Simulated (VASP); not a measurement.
# SrCl2 in VASP: notebook

The runs below take SrCl2 through single point, with r2SCAN, HSE06.

Everything below comes from runs of VASP 6.6.1. Logs are shortened: lines on timing, memory, paths and dates and some standing lists are left out, and cuts for length are marked.

## 1. The cell of the first run

It takes space group I4/mmm (No. 139, tetragonal). The conventional cell has a = 4.946 Å, b = 4.946 Å, c = 6.843 Å, α = 90.00°, β = 90.00°, γ = 90.00°. Sr (site symmetry 4/mmm) has 8 Cl at 3.01 Å within 4.0 Å. Cl (site symmetry -4m2) has 4 Sr at 3.01 Å and 6 Cl at 3.42 to 3.50 Å within 4.0 Å.

## 2. Single point, r2SCAN (uniaxial y strain -2.2%)

The input, POSCAR:

```
SrCl2
1.0
    0.0000000000      3.4214021507      3.4976509413
    3.4976509413      0.0000000000      3.4976509413
    3.4976509413      3.4214021507      0.0000000000
Sr Cl
1 2
Direct
    0.0000000000      0.0000000000      0.0000000000
    0.2500000000      0.2500000000      0.2500000000
    0.7500000000      0.7500000000      0.7500000000
```

The input, INCAR.step1:

```
SYSTEM = SrCl2
  PREC = Accurate
  ENCUT = 520
  ISMEAR = 0
  SIGMA = 0.01
  LREAL = .False.
  LASPH = .True.
  NELM = 80
  NBANDS = 19
  GGA = PE
  ALGO = Normal
  EDIFF = 1E-4
  LWAVE = .True.
  LCHARG = .False.
```

The input, INCAR.step2:

```
SYSTEM = SrCl2
  PREC = Accurate
  ENCUT = 520
  EDIFF = 1E-6
  ISMEAR = 0
  SIGMA = 0.01
  LREAL = .False.
  LASPH = .True.
  NELM = 80
  ALGO = Normal
  ISIF = 2
  LWAVE = .False.
  LCHARG = .False.
  METAGGA = R2SCAN
  LMIXTAU = .True.
  NBANDS = 19
  ISTART = 1
```

The input, KPOINTS:

```
regular mesh
0
Gamma
  6 6 6
  0 0 0
```

Potentials or basis: VASP PAW PBE potentials, release 64 (Sr_sv, Cl).

Run with:

```sh
$ cat potpaw_PBE.64/Sr_sv/POTCAR potpaw_PBE.64/Cl/POTCAR > POTCAR
$ cp INCAR.step1 INCAR
$ mpirun -np 1 vasp_std > vasp.out
$ cp INCAR.step2 INCAR
$ mpirun -np 1 vasp_std > vasp.out
```

OUTCAR:

```text
SYSTEM = SrCl2
   PREC = Accurate
   ENCUT = 520
   EDIFF = 1E-6
   ISMEAR = 0
   LREAL = .False.
   LASPH = .True.
   NELM = 80
   ISIF = 2
   METAGGA = R2SCAN
   ISTART = 1

 ion  position               nearest neighbor table
   1  0.000  0.000  0.000-   3 3.01   3 3.01   3 3.01   2 3.01   3 3.01   2 3.01   2 3.01   2 3.01

   2  0.250  0.250  0.250-   1 3.01   1 3.01   1 3.01   1 3.01
   3  0.750  0.750  0.750-   1 3.01   1 3.01   1 3.01   1 3.01

  LATTYP: Found a body centered tetragonal cell.
 ALAT       =     4.9464253976
 C/A-ratio  =     1.3833837067

  Lattice vectors:

 A1 = (   0.0000000000,  -3.4214021507,   3.4976509413)
 A2 = (   0.0000000000,  -3.4214021507,  -3.4976509413)
 A3 = (   3.4976509413,   3.4214021507,   0.0000000000)

Analysis of symmetry for initial positions (statically):
=====================================================================
 Subroutine PRICEL returns:
 Original cell was already a primitive cell.

 Routine SETGRP: Setting up the symmetry group for a
 body centered tetragonal supercell.

 Subroutine GETGRP returns: Found 16 space group operations
 (whereof 16 operations were pure point group operations)
 out of a pool of 16 trial point group operations.

The static configuration has the point symmetry D_4h.

Analysis of symmetry for dynamics (positions and initial velocities):
=====================================================================
 Subroutine PRICEL returns:
 Original cell was already a primitive cell.

 Routine SETGRP: Setting up the symmetry group for a
 body centered tetragonal supercell.

 Subroutine GETGRP returns: Found 16 space group operations
 (whereof 16 operations were pure point group operations)
 out of a pool of 16 trial point group operations.

The dynamic configuration has the point symmetry D_4h.

 Subroutine INISYM returns: Found 16 space group operations
 (whereof 16 operations are pure point group operations),
 and found     1 'primitive' translations

----------------------------------------------------------------------------------------

                                     Primitive cell

  volume of cell :      83.7119

  direct lattice vectors                    reciprocal lattice vectors
     0.000000000  3.421402151  3.497650941    -0.142953087  0.146138916  0.142953087
     3.497650941  0.000000000  3.497650941     0.142953087 -0.146138916  0.142953087
     3.497650941  3.421402151  0.000000000     0.142953087  0.146138916 -0.142953087

  length of vectors
[... 84 lines left out ...]
   EDIFF  = 0.1E-05   stopping-criterion for ELM
   LREAL  =      F    real-space projection
   EDIFFG = 0.1E-04   stopping-criterion for IOM
   NSW    =      0    number of steps for IOM
   IBRION =     -1    ionic relax: 0-MD 1-quasi-New 2-CG
   NFREE  =      0    steps in history (QN), initial steepest desc. (CG)
   ISIF   =      2    stress and relaxation
   ISYM   =      2    0-nonsym 1-usesym 2-fastsym
   POTIM  = 0.5000    time-step for ionic-motion
   TEBEG  =    0.0;   TEEND  =   0.0 temperature during run
   PSTRESS=    0.0 pullay stress
   NELECT =      24.0000    total number of electrons
   NUPDOWN=      -1.0000    fix difference up-down
   EMIN   =  10.00;   EMAX   =-10.00  energy-range for DOS
   EFERMI =   0.00;   METHOD = LEGACY
   ISMEAR =     0;   SIGMA  =   0.01  broadening in eV -4-tet -1-fermi 0-gaus
   EFERMI_NEDOS =   21; number of points for ismear=-14 and -15
   IALGO  =     38    algorithm
   IMIX   =      4    mixing-type and parameters
     AMIX     =   0.40;   BMIX     =  1.00
     AMIX_MAG =   1.60;   BMIX_MAG =  1.00
  volume/ion in A,a.u.               =      27.90       188.31
  Fermi-wavevector in a.u.,A,eV,Ry     =   1.079484  2.039929 15.854676  1.165286
  Thomas-Fermi vector in A             =   2.215450
   LORBIT       =      0    0 simple, 1 ext, 2 COOP (PROOUT), +10 PAW based schemes
   METAGGA = R2SCAN    functional components
   LHFCALC =     F    Hartree Fock is set to
   AEXX    =    0.0000 exact exchange contribution
   IVDW    =     0    specifies the selected vdW correction
   LEPSILON=     F    determine dielectric tensor
   LRPA    =     F    only Hartree local field effects (RPA)
 non-spin polarized calculation
 Gauss-broadening in eV      SIGMA  =   0.01
  energy-cutoff  :      520.00
  volume of cell :       83.71
 maximum number of plane-waves:      2272
   NGX = 19   NGY = 19   NGZ = 19

 number of electron      24.0000003 magnetization

 Free energy of the ion-electron system (eV)
  ---------------------------------------------------
  ext. energy  EPLUGINS =         0.00000000
  ---------------------------------------------------
  free energy    TOTEN  =       -35.68604706 eV

  energy without entropy =      -35.68604706  energy(sigma->0) =      -35.68604706

 E-fermi :   0.1220     XC(G=0):  -8.8330

 val. band max:       -0.0277034816   @ k =   0.5000   0.0000   0.5000
 cond. band min:       5.8520190165   @ k =   0.5000   0.5000   0.0000
 fundamental gap:      5.8797224981
 Fermi energy:         0.1220430150

 k-point     1 :       0.0000    0.0000    0.0000
  band No.  band energies     occupation
      1     -34.0326      2.00000
      2     -15.4128      2.00000
      3     -15.4066      2.00000
      4     -15.4064      2.00000
      5     -14.0591      2.00000
      6     -13.1521      2.00000
[... 505 lines left out ...]
      6     -13.2785      2.00000
[... 11 lines left out ...]
     18      10.3546      0.00000
     19      10.7067      0.00000

 [... further k-points ...]

------------------------ aborting loop because EDIFF is reached ----------------------------------------

  FORCE on cell =-STRESS in cart. coord.  units (eV):
  Direction    XX          YY          ZZ          XY          YZ          ZX
  --------------------------------------------------------------------------------------
  -------------------------------------------------------------------------------------
  Total        0.2553503      0.9076720      0.2553503      0.0000000      0.0000000      0.0000000
  in kB        4.8871980     17.3721054      4.8871980      0.0000000      0.0000000      0.0000000
  external PRESSURE =       9.0488338 kB  Pullay stress =       0.0000000 kB

 VOLUME and BASIS-vectors are now :
 -----------------------------------------------------------------------------
  energy-cutoff  :      520.00
  volume of cell :       83.71
      direct lattice vectors                 reciprocal lattice vectors
     0.000000000  3.421402151  3.497650941    -0.142953087  0.146138916  0.142953087
     3.497650941  0.000000000  3.497650941     0.142953087 -0.146138916  0.142953087
     3.497650941  3.421402151  0.000000000     0.142953087  0.146138916 -0.142953087

 POSITION                                       TOTAL-FORCE (eV/Angst)
 -----------------------------------------------------------------------------------
      0.00000      0.00000      0.00000        -0.000000     -0.000000     -0.000000
      1.74883      1.71070      1.74883         0.000000      0.000000      0.000000
      5.24648      5.13210      5.24648        -0.000000      0.000000     -0.000000
 -----------------------------------------------------------------------------------
    total drift:                                0.000000      0.000000      0.000000

  FREE ENERGIE OF THE ION-ELECTRON SYSTEM (eV)
  ---------------------------------------------------
  free  energy   TOTEN  =       -35.6860470588 eV

  energy  without entropy=      -35.6860470588  energy(sigma->0) =      -35.68604706
```

OUTCAR.step1:

```text
SYSTEM = SrCl2
   PREC = Accurate
   ENCUT = 520
   ISMEAR = 0
   LREAL = .False.
   LASPH = .True.
[... 754 lines left out ...]
      0.00000      0.00000      0.00000        -0.000000     -0.000000      0.000000
      1.74883      1.71070      1.74883        -0.000000     -0.000000      0.000000
      5.24648      5.13210      5.24648         0.000000      0.000000     -0.000000
 -----------------------------------------------------------------------------------
    total drift:                                0.000000      0.000000      0.000000

  FREE ENERGIE OF THE ION-ELECTRON SYSTEM (eV)
  ---------------------------------------------------
  free  energy   TOTEN  =       -12.7675044958 eV

  energy  without entropy=      -12.7675044958  energy(sigma->0) =      -12.76750450
```

Wall time 2.1 min (1 thread of AMD EPYC 7R13, shared host); peak memory 0.26 GiB.

What came out:

```
Free energy            : -35.6860 eV
Pressure               : 0.9 GPa
Band gap on the k mesh : 5.88 eV
```

Stress tensor (GPa, compression positive):
```
0.49 0.00 0.00
0.00 1.74 0.00
0.00 0.00 0.49
```

Levels at points of the mesh, in eV from the valence-band top:
```csv
k point,band 10,band 11,band 12,band 13,band 14,band 15
"(0.00, 0.00, 0.00)",-0.51,-0.51,-0.33,5.90,6.51,6.68
"(0.50, 0.00, 0.00)",-1.47,-1.19,-1.18,7.19,7.22,8.15
"(0.50, 0.50, 0.00)",-0.59,-0.39,-0.14,5.88,7.67,8.16
"(0.50, 0.00, 0.50)",-0.54,-0.54,0.00,5.88,7.85,8.15
```

Caveat: the cell differs from its parent crystal (uniaxial y strain -2.2%); the PAW data sets were made with another functional, which shifts forces and pressure a little. A k mesh can miss the band edges.

(Continued in part 2 of 2.)
